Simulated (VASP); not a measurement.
# Sm3Ta (Pm-3n) in VASP: single point with PBE

Aim: the single point of Sm3Ta with PBE.

Program: VASP 6.6.1. These are calculated values, not measurements. Logs are shortened: lines on timing, memory, paths and dates and some standing lists are left out, and cuts for length are marked.

**1. The cell of the first run**

The structure is cubic, space group Pm-3n (No. 223). The conventional cell has a = 6.095 Å, b = 6.095 Å, c = 6.095 Å, α = 90.00°, β = 90.00°, γ = 90.00°. Sm (site symmetry -4m2) has 10 Sm at 3.05 to 3.73 Å and 4 Ta at 3.41 Å within 4.0 Å. Within 4.5 Å of Ta (site symmetry m-3) lie 12 Sm at 3.41 Å.

The cell was built from a structure type or drawn by symmetry, and may not be a known phase.

**2. Single point, PBE**

File INCAR:

```
PREC = Accurate
ENCUT = 500
EDIFF = 1E-6
ISMEAR = 0
SIGMA = 0.2
LREAL = F
LASPH = T
NELM = 200
ALGO = Normal
ISIF = 2
LWAVE = F
LCHARG = F
GGA = PE
NBANDS = 54
GGA_COMPAT = F
LMAXMIX = 6
```

File KPOINTS:

```
Automatic mesh
0
Gamma
  3 3 3
```

File POSCAR:

```
Sm3Ta
1.0
    6.0946303582      0.0000000000      0.0000000000
    0.0000000000      6.0946303582      0.0000000000
    0.0000000000      0.0000000000      6.0946303582
Sm Ta
6 2
Direct
    0.2500000000      0.0000000000      0.5000000000
    0.7500000000      0.0000000000      0.5000000000
    0.0000000000      0.5000000000      0.2500000000
    0.0000000000      0.5000000000      0.7500000000
    0.5000000000      0.7500000000      0.0000000000
    0.5000000000      0.2500000000      0.0000000000
    0.0000000000      0.0000000000      0.0000000000
    0.5000000000      0.5000000000      0.5000000000
```

Potentials or basis: VASP PAW PBE potentials, release 64 (Sm_3, Ta_pv), 4f in core.

On the command line:

```console
$ cat potpaw_PBE.64/Sm_3/POTCAR potpaw_PBE.64/Ta_pv/POTCAR > POTCAR
$ mpirun -np 1 vasp_std > vasp.out
```

OUTCAR:

```text
PREC = Accurate
   ENCUT = 500
   EDIFF = 1E-6
   ISMEAR = 0
   LREAL = F
   LASPH = T
   NELM = 200
   ISIF = 2
   GGA = PE

 ion  position               nearest neighbor table
   1  0.250  0.000  0.500-   2 3.05   2 3.05   8 3.41   7 3.41   8 3.41   7 3.41   4 3.73   5 3.73
                             6 3.73   5 3.73   3 3.73   4 3.73   6 3.73   3 3.73
   2  0.750  0.000  0.500-   1 3.05   1 3.05   8 3.41   7 3.41   8 3.41   7 3.41   4 3.73   5 3.73
                             6 3.73   5 3.73   3 3.73   4 3.73   6 3.73   3 3.73
   3  0.000  0.500  0.250-   4 3.05   4 3.05   8 3.41   7 3.41   7 3.41   8 3.41   1 3.73   5 3.73
                             1 3.73   2 3.73   6 3.73   5 3.73   6 3.73   2 3.73
   4  0.000  0.500  0.750-   3 3.05   3 3.05   8 3.41   7 3.41   7 3.41   8 3.41   1 3.73   5 3.73
                             1 3.73   2 3.73   6 3.73   5 3.73   6 3.73   2 3.73
   5  0.500  0.750  0.000-   6 3.05   6 3.05   8 3.41   8 3.41   7 3.41   7 3.41   3 3.73   1 3.73
                             2 3.73   4 3.73   1 3.73   3 3.73   4 3.73   2 3.73
   6  0.500  0.250  0.000-   5 3.05   5 3.05   8 3.41   8 3.41   7 3.41   7 3.41   3 3.73   1 3.73
                             2 3.73   4 3.73   1 3.73   3 3.73   4 3.73   2 3.73
   7  0.000  0.000  0.000-   1 3.41   2 3.41   3 3.41   4 3.41   5 3.41   6 3.41   1 3.41   2 3.41
                             3 3.41   4 3.41   5 3.41   6 3.41
   8  0.500  0.500  0.500-   1 3.41   2 3.41   3 3.41   4 3.41   5 3.41   6 3.41   5 3.41   6 3.41
                             1 3.41   2 3.41   3 3.41   4 3.41

  LATTYP: Found a simple cubic cell.
 ALAT       =     6.0946303582

  Lattice vectors:

 A1 = (   6.0946303582,   0.0000000000,   0.0000000000)
 A2 = (   0.0000000000,   6.0946303582,   0.0000000000)
 A3 = (   0.0000000000,   0.0000000000,   6.0946303582)

Analysis of symmetry for initial positions (statically):
=====================================================================
 Subroutine PRICEL returns:
 Original cell was already a primitive cell.

 Routine SETGRP: Setting up the symmetry group for a
 simple cubic supercell.

 Subroutine GETGRP returns: Found 48 space group operations
 (whereof 24 operations were pure point group operations)
 out of a pool of 48 trial point group operations.

The static configuration has the point symmetry T_h .
 The point group associated with its full space group is O_h .

Analysis of symmetry for dynamics (positions and initial velocities):
=====================================================================
 Subroutine PRICEL returns:
 Original cell was already a primitive cell.

 Routine SETGRP: Setting up the symmetry group for a
 simple cubic supercell.

 Subroutine GETGRP returns: Found 48 space group operations
 (whereof 24 operations were pure point group operations)
 out of a pool of 48 trial point group operations.

The dynamic configuration has the point symmetry T_h .
 The point group associated with its full space group is O_h .

 Subroutine INISYM returns: Found 48 space group operations
 (whereof 24 operations are pure point group operations),
 and found     1 'primitive' translations

----------------------------------------------------------------------------------------

                                     Primitive cell

  volume of cell :     226.3821

  direct lattice vectors                    reciprocal lattice vectors
     6.094630358  0.000000000  0.000000000     0.164078860  0.000000000  0.000000000
     0.000000000  6.094630358  0.000000000     0.000000000  0.164078860  0.000000000
     0.000000000  0.000000000  6.094630358     0.000000000  0.000000000  0.164078860

  length of vectors
     6.094630358  6.094630358  6.094630358     0.164078860  0.164078860  0.164078860

  position of ions in fractional coordinates (direct lattice)
     0.250000000  0.000000000  0.500000000
     0.750000000  0.000000000  0.500000000
     0.000000000  0.500000000  0.250000000
     0.000000000  0.500000000  0.750000000
     0.500000000  0.750000000  0.000000000
     0.500000000  0.250000000  0.000000000
     0.000000000  0.000000000  0.000000000
     0.500000000  0.500000000  0.500000000

  ion indices of the primitive-cell ions
   primitive index   ion index
                 1           1
                 2           2
                 3           3
                 4           4
                 5           5
                 6           6
                 7           7
                 8           8

----------------------------------------------------------------------------------------

 KPOINTS: Automatic mesh

Automatic generation of k-mesh.
 Grid dimensions read from file:
 generate k-points for:    3    3    3

 Generating k-lattice:

  Cartesian coordinates                     Fractional coordinates (reciprocal lattice)
     0.054692953  0.000000000  0.000000000     0.333333333  0.000000000  0.000000000
     0.000000000  0.054692953  0.000000000     0.000000000  0.333333333  0.000000000
     0.000000000  0.000000000  0.054692953     0.000000000  0.000000000  0.333333333

  Length of vectors
     0.054692953  0.054692953  0.054692953

  Shift w.r.t. Gamma in fractional coordinates (k-lattice)
     0.000000000  0.000000000  0.000000000

 Subroutine IBZKPT returns following result:
 ===========================================

 Found      4 irreducible k-points:

 Following reciprocal coordinates:
            Coordinates               Weight
  0.000000  0.000000  0.000000      1.000000
  0.333333  0.000000  0.000000      6.000000
  0.333333  0.333333  0.000000     12.000000
  0.333333  0.333333  0.333333      8.000000
   k-points           NKPTS =      4   k-points in BZ     NKDIM =      4   number of bands    NBANDS=     54
   number of dos      NEDOS =    301   number of ions     NIONS =      8
   total plane-waves  NPLWV = 110592
   dimension x,y,z NGX =    48 NGY =   48 NGZ =   48
   dimension x,y,z NGXF=    96 NGYF=   96 NGZF=   96
   ions per type =               6   2
   NGX,Y,Z   is equivalent  to a cutoff of  13.09, 13.09, 13.09 a.u.
   NGXF,Y,Z  is equivalent  to a cutoff of  26.19, 26.19, 26.19 a.u.
 SYSTEM =  unknown system
   PREC   = accura    normal or accurate (medium, high low for compatibility)
   ISTART =      0    job   : 0-new  1-cont  2-samecut
   ICHARG =      2    charge: 1-file 2-atom 10-const
   ISPIN  =      1    spin polarized calculation?
   LNONCOLLINEAR =      F non collinear calculations
   LSORBIT =      F    spin-orbit coupling
   LASPH  =      T    aspherical Exc in radial PAW
   ENCUT  =  500.0 eV  36.75 Ry    6.06 a.u.  11.11 11.11 11.11*2*pi/ulx,y,z
   NELM   =    200;   NELMIN=  2; NELMDL= -5     # of ELM steps
   EDIFF  = 0.1E-05   stopping-criterion for ELM
   LREAL  =      F    real-space projection
[... 7 lines left out ...]
   TEBEG  =    0.0;   TEEND  =   0.0 temperature during run
   PSTRESS=    0.0 pullay stress
   NELECT =      88.0000    total number of electrons
   NUPDOWN=      -1.0000    fix difference up-down
   EMIN   =  10.00;   EMAX   =-10.00  energy-range for DOS
   EFERMI =   0.00;   METHOD = LEGACY
   ISMEAR =     0;   SIGMA  =   0.20  broadening in eV -4-tet -1-fermi 0-gaus
   EFERMI_NEDOS =   21; number of points for ismear=-14 and -15
   IALGO  =     38    algorithm
   IMIX   =      4    mixing-type and parameters
     AMIX     =   0.40;   BMIX     =  1.00
     AMIX_MAG =   1.60;   BMIX_MAG =  1.00
  volume/ion in A,a.u.               =      28.30       190.96
  Fermi-wavevector in a.u.,A,eV,Ry     =   1.194781  2.257809 19.422343  1.427502
  Thomas-Fermi vector in A             =   2.330763
   LORBIT       =      0    0 simple, 1 ext, 2 COOP (PROOUT), +10 PAW based schemes
   GGA     = PE    functional components
   LHFCALC =     F    Hartree Fock is set to
   AEXX    =    0.0000 exact exchange contribution
   IVDW    =     0    specifies the selected vdW correction
   LEPSILON=     F    determine dielectric tensor
   LRPA    =     F    only Hartree local field effects (RPA)
 non-spin polarized calculation
 Gauss-broadening in eV      SIGMA  =   0.20
  energy-cutoff  :      500.00
  volume of cell :      226.38
 maximum number of plane-waves:      5770
 NGX is ok and might be reduce to    48
   NGX = 23   NGY = 23   NGZ = 23

 number of electron      88.0000005 magnetization

 Free energy of the ion-electron system (eV)
  ---------------------------------------------------
  ext. energy  EPLUGINS =         0.00000000
  ---------------------------------------------------
  free energy    TOTEN  =       -46.89930189 eV

  energy without entropy =      -46.56892110  energy(sigma->0) =      -46.73411150

 E-fermi :   3.5454     XC(G=0): -10.4739

 val. band max:        3.5163711228   @ k =   0.3333   0.3333   0.3333
 cond. band min:       3.6259200996   @ k =   0.3333   0.0000   0.0000
 fundamental gap:      0.1095489768
 Fermi energy:         3.5453817706

 k-point     1 :       0.0000    0.0000    0.0000
  band No.  band energies     occupation
      1     -37.1075      2.00000
      2     -37.0413      2.00000
      3     -37.0413      2.00000
      4     -36.8367      2.00000
      5     -36.8367      2.00000
      6     -36.8367      2.00000
[... 46 lines left out ...]
     53       4.2612      0.00000
     54       4.7094      0.00000

 k-point     2 :       0.3333    0.0000    0.0000
  band No.  band energies     occupation
      1     -37.0844      2.00000
      2     -37.0543      2.00000
      3     -36.9982      2.00000
      4     -36.8931      2.00000
      5     -36.8367      2.00000
      6     -36.8367      2.00000
[... 46 lines left out ...]
     53       4.6709      0.00000
     54       5.2911      0.00000

 k-point     3 :       0.3333    0.3333    0.0000
  band No.  band energies     occupation
      1     -37.0684      2.00000
      2     -37.0219      2.00000
      3     -36.9922      2.00000
      4     -36.8992      2.00000
      5     -36.8879      2.00000
      6     -36.8366      2.00000
[... 46 lines left out ...]
     53       5.0474      0.00000
     54       5.4669      0.00000

 k-point     4 :       0.3333    0.3333    0.3333
  band No.  band energies     occupation
      1     -37.0253      2.00000
      2     -37.0007      2.00000
      3     -37.0007      2.00000
      4     -36.8969      2.00000
      5     -36.8969      2.00000
      6     -36.8889      2.00000
[... 46 lines left out ...]
     53       5.0141      0.00000
     54       5.0141      0.00000

------------------------ aborting loop because EDIFF is reached ----------------------------------------

  FORCE on cell =-STRESS in cart. coord.  units (eV):
  Direction    XX          YY          ZZ          XY          YZ          ZX
  --------------------------------------------------------------------------------------
  -------------------------------------------------------------------------------------
  Total        0.5623494      0.5623494      0.5623494     -0.0000000      0.0000000     -0.0000000
  in kB        3.9799233      3.9799233      3.9799233     -0.0000000      0.0000000     -0.0000000
  external PRESSURE =       3.9799233 kB  Pullay stress =       0.0000000 kB

 VOLUME and BASIS-vectors are now :
 -----------------------------------------------------------------------------
  energy-cutoff  :      500.00
  volume of cell :      226.38
      direct lattice vectors                 reciprocal lattice vectors
     6.094630358  0.000000000  0.000000000     0.164078860  0.000000000  0.000000000
     0.000000000  6.094630358  0.000000000     0.000000000  0.164078860  0.000000000
     0.000000000  0.000000000  6.094630358     0.000000000  0.000000000  0.164078860

 POSITION                                       TOTAL-FORCE (eV/Angst)
 -----------------------------------------------------------------------------------
      1.52366      0.00000      3.04732        -0.000000      0.000000      0.000000
      4.57097      0.00000      3.04732         0.000000     -0.000000     -0.000000
      0.00000      3.04732      1.52366        -0.000000      0.000000      0.000000
      0.00000      3.04732      4.57097        -0.000000     -0.000000     -0.000000
      3.04732      4.57097      0.00000        -0.000000     -0.000000     -0.000000
      3.04732      1.52366      0.00000         0.000000      0.000000      0.000000
      0.00000      0.00000      0.00000        -0.000000      0.000000      0.000000
      3.04732      3.04732      3.04732        -0.000000      0.000000      0.000000
 -----------------------------------------------------------------------------------
    total drift:                                0.000000     -0.000000      0.000000

  FREE ENERGIE OF THE ION-ELECTRON SYSTEM (eV)
  ---------------------------------------------------
  free  energy   TOTEN  =       -46.8993018949 eV

  energy  without entropy=      -46.5689211043  energy(sigma->0) =      -46.73411150
```

It took 62 s on 1 thread of Intel Xeon 6975P-C (Granite Rapids), shared host; peak memory 0.33 GiB.

Results:

```
Free energy            : -46.8993 eV
Pressure               : 0.4 GPa
Band gap on the k mesh : zero (bands 44 and 45 overlap by 0.26 eV)
```

Levels at points of the mesh, in eV from the Fermi level:
| k point | band 42 | band 43 | band 44 | band 45 | band 46 | band 47 |
| --- | --- | --- | --- | --- | --- | --- |
| (0.00, 0.00, 0.00) | -0.37 | -0.37 | -0.37 | 0.16 | 0.16 | 0.26 |

Caveat: spin-orbit coupling is left out, which moves the levels of the heavy elements; the 4f electrons are frozen in the core, so they carry no moment and show no levels.
